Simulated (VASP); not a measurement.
# CuNi2As2O8 (P-1) in VASP: single point with PBEsol

Aim: the single point of CuNi2As2O8 with PBEsol.

Everything below comes from runs of VASP 6.6.1. Logs are shortened: lines on timing, memory, paths and dates and some standing lists are left out, and cuts for length are marked.

## Step 1: The cell of the first run

The typed cell holds 13 atoms: a = 4.893 Å, b = 5.477 Å, c = 6.684 Å, α = 72.72°, β = 86.58°, γ = 69.06°.

## Step 2: Single point, PBEsol

File INCAR:

```
PREC = Accurate
ENCUT = 520
EDIFF = 1E-7
ISMEAR = -1
SIGMA = 0.1
LREAL = F
LASPH = T
NELM = 100
ALGO = Fast
ISIF = 2
LWAVE = F
LCHARG = F
GGA = PS
NBANDS = 56
```

File KPOINTS:

```
Automatic mesh
0
Gamma
  4 4 3
  0 0.5 0.5
```

File POSCAR:

```
CuNi2As2O8
1.0
    4.8932472800      0.0000000000      0.0000000000
    1.9569945800      5.1152129200      0.0000000000
    0.3988707800      1.9737340700      6.3737754800
Cu Ni As O
1 2 2 8
Direct
    0.5000000000      0.0000000000      0.5000000000
    0.2118400000      0.7381700000      0.1917100000
    0.7881600000      0.2618300000      0.8082900000
    0.8665000000      0.3392000000      0.2814600000
    0.1335000000      0.6608000000      0.7185400000
    0.1796000000      0.3337000000      0.3316000000
    0.8204000000      0.6663000000      0.6684000000
    0.7335000000      0.2257000000      0.4930000000
    0.2665000000      0.7743000000      0.5070000000
    0.8902000000      0.1502000000      0.1410000000
    0.1098000000      0.8498000000      0.8590000000
    0.6756000000      0.6372000000      0.1722000000
    0.3244000000      0.3628000000      0.8278000000
```

Potentials or basis: VASP PAW PBE potentials, release 64 (Cu, Ni, As, O).

Run with:

```
$ cat potpaw_PBE.64/Cu/POTCAR potpaw_PBE.64/Ni/POTCAR potpaw_PBE.64/As/POTCAR potpaw_PBE.64/O/POTCAR > POTCAR
$ mpirun -np 1 vasp_std > vasp.out
```

OUTCAR:

```text
PREC = Accurate
   ENCUT = 520
   EDIFF = 1E-7
   ISMEAR = -1
   LREAL = F
   LASPH = T
   NELM = 100
   ISIF = 2
   GGA = PS

 ion  position               nearest neighbor table
   1  0.500  0.000  0.500-   8 1.95   9 1.95   6 2.00   7 2.00
   2  0.212  0.738  0.192-  12 2.14  11 2.16  10 2.18   6 2.19   9 2.21
   3  0.788  0.262  0.808-  13 2.14  10 2.16  11 2.18   7 2.19   8 2.21
   4  0.867  0.339  0.281-  12 1.53  10 1.56   8 1.57   6 1.58
   5  0.133  0.661  0.719-  13 1.53  11 1.56   9 1.57   7 1.58
   6  0.180  0.334  0.332-   4 1.58   1 2.00   2 2.19
   7  0.820  0.666  0.668-   5 1.58   1 2.00   3 2.19
   8  0.733  0.226  0.493-   4 1.57   1 1.95   3 2.21
   9  0.267  0.774  0.507-   5 1.57   1 1.95   2 2.21
  10  0.890  0.150  0.141-   4 1.56   3 2.16   2 2.18
  11  0.110  0.850  0.859-   5 1.56   2 2.16   3 2.18
  12  0.676  0.637  0.172-   4 1.53   2 2.14
  13  0.324  0.363  0.828-   5 1.53   3 2.14

  LATTYP: Found a triclinic cell.
 ALAT       =     5.4767902099
 B/A-ratio  =     2.8187052458
 C/A-ratio  =     1.0769171120
 COS(alpha) =     0.0066823750
 COS(beta)  =     0.6321259966
 COS(gamma) =     0.7099423775

  Lattice vectors:

 A1 = (  -1.9569945800,  -5.1152129200,   0.0000000000)
 A2 = ( -12.1423599200,  -7.0889469900,  -6.3737754800)
 A3 = (   2.9362527000,  -5.1152129200,   0.0000000000)

Analysis of symmetry for initial positions (statically):
=====================================================================
 Subroutine PRICEL returns:
 Original cell was already a primitive cell.

 Routine SETGRP: Setting up the symmetry group for a
 triclinic supercell.

 Subroutine GETGRP returns: Found  2 space group operations
 (whereof  2 operations were pure point group operations)
 out of a pool of  2 trial point group operations.

The static configuration has the point symmetry S_2 .

Analysis of symmetry for dynamics (positions and initial velocities):
=====================================================================
 Subroutine PRICEL returns:
 Original cell was already a primitive cell.

 Routine SETGRP: Setting up the symmetry group for a
 triclinic supercell.

 Subroutine GETGRP returns: Found  2 space group operations
 (whereof  2 operations were pure point group operations)
 out of a pool of  2 trial point group operations.
[... 130 lines left out ...]
   POTIM  = 0.5000    time-step for ionic-motion
   TEBEG  =    0.0;   TEEND  =   0.0 temperature during run
   PSTRESS=    0.0 pullay stress
   NELECT =      89.0000    total number of electrons
   NUPDOWN=      -1.0000    fix difference up-down
   EMIN   =  10.00;   EMAX   =-10.00  energy-range for DOS
   EFERMI =   0.00;   METHOD = LEGACY
   ISMEAR =    -1;   SIGMA  =   0.10  broadening in eV -4-tet -1-fermi 0-gaus
   EFERMI_NEDOS =   21; number of points for ismear=-14 and -15
   IALGO  =     68    algorithm
   IMIX   =      4    mixing-type and parameters
     AMIX     =   0.40;   BMIX     =  1.00
     AMIX_MAG =   1.60;   BMIX_MAG =  1.00
  volume/ion in A,a.u.               =      12.27        82.82
  Fermi-wavevector in a.u.,A,eV,Ry     =   1.347676  2.546739 24.711332  1.816232
  Thomas-Fermi vector in A             =   2.475408
   LORBIT       =      0    0 simple, 1 ext, 2 COOP (PROOUT), +10 PAW based schemes
   GGA     = PS    functional components
   LHFCALC =     F    Hartree Fock is set to
   AEXX    =    0.0000 exact exchange contribution
   IVDW    =     0    specifies the selected vdW correction
   LEPSILON=     F    determine dielectric tensor
   LRPA    =     F    only Hartree local field effects (RPA)
 non-spin polarized calculation
 RMM-DIIS sequential band-by-band and
  energy-cutoff  :      520.00
  volume of cell :      159.54
 maximum number of plane-waves:      4307
   NGX = 19   NGY = 21   NGZ = 25

 number of electron      89.0000004 magnetization

 Free energy of the ion-electron system (eV)
  ---------------------------------------------------
  ext. energy  EPLUGINS =         0.00000000
  ---------------------------------------------------
  free energy    TOTEN  =       -73.23856146 eV

  energy without entropy =      -72.75909590  energy(sigma->0) =      -72.99882868

 E-fermi :   2.8487     XC(G=0): -10.3885

 val. band max:        2.8450248215   @ k =  -0.2500  -0.3750   0.1667
 cond. band min:       2.8525423400   @ k =   0.2500  -0.1250   0.1667
 fundamental gap:      0.0075175185
 Fermi energy:         2.8486735120

 k-point     1 :       0.0000    0.1250    0.1667
  band No.  band energies     occupation
      1     -19.3791      2.00000
      2     -19.0336      2.00000
      3     -16.1771      2.00000
      4     -16.1399      2.00000
      5     -16.0673      2.00000
      6     -15.9967      2.00000
[... 1405 lines left out ...]
     55      11.8715      0.00000
     56      12.1675      0.00000

------------------------ aborting loop because EDIFF is reached ----------------------------------------

  FORCE on cell =-STRESS in cart. coord.  units (eV):
  Direction    XX          YY          ZZ          XY          YZ          ZX
  --------------------------------------------------------------------------------------
  -------------------------------------------------------------------------------------
  Total       24.8287239     30.1426715     24.0341930      1.3080336     -1.9053189     -1.5164085
  in kB      249.3488334    302.7155167    241.3695526     13.1362634    -19.1346543    -15.2289220
  external PRESSURE =     264.4779676 kB  Pullay stress =       0.0000000 kB

 VOLUME and BASIS-vectors are now :
 -----------------------------------------------------------------------------
  energy-cutoff  :      520.00
  volume of cell :      159.54
      direct lattice vectors                 reciprocal lattice vectors
     4.893247280  0.000000000  0.000000000     0.204363267 -0.078185955  0.011422390
     1.956994580  5.115212920  0.000000000     0.000000000  0.195495284 -0.060538013
     0.398870780  1.973734070  6.373775480     0.000000000  0.000000000  0.156892881

 POSITION                                       TOTAL-FORCE (eV/Angst)
 -----------------------------------------------------------------------------------
      2.64606      0.98687      3.18689         0.000000      0.000000      0.000000
      2.55765      4.15428      1.22192         0.218756      0.426008     -0.024503
      4.69146      2.93467      5.15186        -0.218756     -0.426008      0.024503
      5.01608      2.29061      1.79396         0.595799     -0.810211      0.377430
      2.23304      4.79834      4.57981        -0.595799      0.810211     -0.377430
      1.66414      2.36144      2.11354         8.476483      0.826801      1.562793
      5.58497      4.72751      4.26023        -8.476483     -0.826801     -1.562793
      4.22753      2.12755      3.14227        -4.313535     -1.045000      8.177211
      3.02158      4.96139      3.23150         4.313535      1.045000     -8.177211
      4.70615      1.04660      0.89870        -1.651819     -7.742875     -5.860980
      2.54296      6.04235      5.47507         1.651819      7.742875      5.860980
      4.62156      3.59929      1.09756        -3.451571      8.538325     -4.397450
      2.62755      3.48966      5.27621         3.451571     -8.538325      4.397450
 -----------------------------------------------------------------------------------
    total drift:                                0.000000      0.000000      0.000000

  FREE ENERGIE OF THE ION-ELECTRON SYSTEM (eV)
  ---------------------------------------------------
  free  energy   TOTEN  =       -73.2385614609 eV

  energy  without entropy=      -72.7590958962  energy(sigma->0) =      -72.99882868
```

Wall time 4.4 min (1 thread of Intel Xeon Platinum 8375C at 2.90GHz (Ice Lake), shared host); peak memory 0.37 GiB.

Results:

```yaml
Free_energy: -73.2386 eV
Pressure: 26.4 GPa
Largest_force: 10.206 eV/Å
Band_gap_on_the_k_mesh: zero (an odd number of electrons rules out a gap without spin polarisation)
```

Forces in eV/Å, atoms in the order of the input:
```
Cu   0.000  0.000  0.000
Ni   0.219  0.426 -0.025
Ni  -0.219 -0.426  0.025
As   0.596 -0.810  0.377
As  -0.596  0.810 -0.377
O    8.476  0.827  1.563
O   -8.476 -0.827 -1.563
O   -4.314 -1.045  8.177
O    4.314  1.045 -8.177
O   -1.652 -7.743 -5.861
O    1.652  7.743  5.861
O   -3.452  8.538 -4.397
O    3.452 -8.538  4.397
```

Levels at points of the mesh, in eV from the Fermi level:
| k point | band 43 | band 44 | band 45 | band 46 | band 47 | band 48 |
| --- | --- | --- | --- | --- | --- | --- |
| (0.00, 0.12, 0.17) | -0.24 | -0.17 | -0.16 | 0.02 | 0.36 | 2.97 |

Caveat: the cell stands under pressure; the PAW data sets were made with another functional, which shifts forces and pressure a little; an odd number of electrons without spin polarisation forces a metal; a magnetic or distorted state may lie lower; the run has no spin polarisation; semilocal functionals often make such compounds metallic where correlation or magnetic order opens a gap, which also shifts bond lengths. Spin polarisation is off, so any magnetic state and its effect on volume and gap are missing.
